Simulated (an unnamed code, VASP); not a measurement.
# ZnCu2SnS4 in VASP and in the unnamed code

```
CELL_PARAMETERS angstrom
-2.73532 2.73532 5.46993
2.73532 -2.73532 5.46993
2.73532 2.73532 -5.46993
ATOMIC_POSITIONS crystal
Zn 0.25000 0.75000 0.50000
Cu 0.00000 0.00000 0.00000
Cu 0.75000 0.25000 0.50000
Sn 0.50000 0.50000 0.00000
S 0.37071 0.89630 0.00793
S 0.10370 0.11163 0.47441
S 0.88837 0.36278 0.99207
S 0.63722 0.62929 0.52559
```

Alike in both runs: functional PBE; k mesh 10 × 10 × 10; occupations fermi-dirac, width 0.15 eV; no spin polarisation.

The unnamed code relaxed the structure, and its values are those at the end. VASP's run is a single point on that final structure, the one shown.

|  | VASP | unnamed code |
| --- | --- | --- |
| version | VASP 6.6.1 | unnamed code |
| potentials or method | VASP PAW PBE potentials, release 64 (Zn, Cu, Sn_d, S) | scalar-relativistic, plane waves, PAW |
| plane-wave cutoff (eV) | 520 | 420 |
| valence electrons in the cell | 72 | 88 |

```csv
,VASP,unnamed code,unnamed code less VASP
gap on the k mesh at the Fermi level (eV),none,none,-
pressure (GPa),0.1,0.0,-0.07
rms of the force components (eV/Å),0.015,0.000,-0.0151
```

A gap of «none» marks a metal or a gap that the smearing closes. With one functional, cell and mesh, what is left measures potentials, basis and numerics. VASP's potentials hold 72 valence electrons a cell and the unnamed code's 88, so a difference there can come from the potentials and not from the codes.

Cost of the runs:

|  | VASP | unnamed code |
| --- | --- | --- |
| wall time | not given | 177 s |
| run on | 1 core | 4 threads |
| processor | Intel Xeon 8259CL | Arm Neoverse V2 |
| launch command | `mpirun -np 1 vasp_std > vasp.out` | `dft run input.yaml --threads 4 --pin off --max-ram 10240MiB --backend cpu --events-out ev --progress --plain --runs-dir out` |

Each time is that of a single run on a shared host, so it is rough. The unnamed code's time covers its whole relaxation, of 5 steps. The unnamed code was a development build. These times show the scale of the cost.
